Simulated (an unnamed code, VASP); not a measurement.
One calculation of ZnF2, two programs

```
Zn F
1.0
     4.80069    0.00000    0.00000
     0.00000    4.80069    0.00000
     0.00000    0.00000    3.17548
Zn F
2 4
Direct
  0.00000 0.00000 0.00000
  0.50000 0.50000 0.50000
  0.30440 0.30440 0.00000
  0.19560 0.80440 0.50000
  0.80440 0.19560 0.50000
  0.69560 0.69560 0.00000
```

Alike in both runs: task single point; functional PBE; k mesh 4 × 4 × 6; no spin polarisation.

|  | VASP | unnamed code |
| --- | --- | --- |
| version | VASP 6.6.1 | unnamed code |
| potentials or method | VASP PAW PBE potentials, release 64 (Zn, F) | plane waves, PAW |
| plane-wave cutoff (eV) | 600 | 420 |
| occupations | gaussian, width 0.01 eV | fixed |
| valence electrons in the cell | 52 | 52 |

|  | VASP | unnamed code | unnamed code less VASP |
| --- | --- | --- | --- |
| gap on the k mesh at the Fermi level (eV) | 3.46 | 3.52 | +0.064 |
| pressure (GPa) | 0.3 | 0.0 | -0.32 |
| traceless stress, the component that is largest in VASP (GPa) | 0.18 | -0.01 | -0.189 |
| rms of the force components (eV/Å) | 0.006 | 0.000 | -0.0065 |

Atom by atom the forces differ by 0.006 eV/Å (rms over components).

Run times:

|  | VASP | unnamed code |
| --- | --- | --- |
| wall time | not given | 1.5 s |
| run on | 1 core | 2 threads |
| processor | Intel Xeon 6975P-C (Granite Rapids) | Arm Neoverse V2 |
| launch command | `mpirun -np 1 vasp_std > vasp.out` | `dft run input.yaml --threads 2 --pin off --max-ram 3686MiB --backend cpu --events-out ev --progress --plain --runs-dir out` |

Each run was timed once on a shared host, so it is rough. A run may also have computed things that aren't shown. The unnamed code was a development build. These times show the scale of the cost.
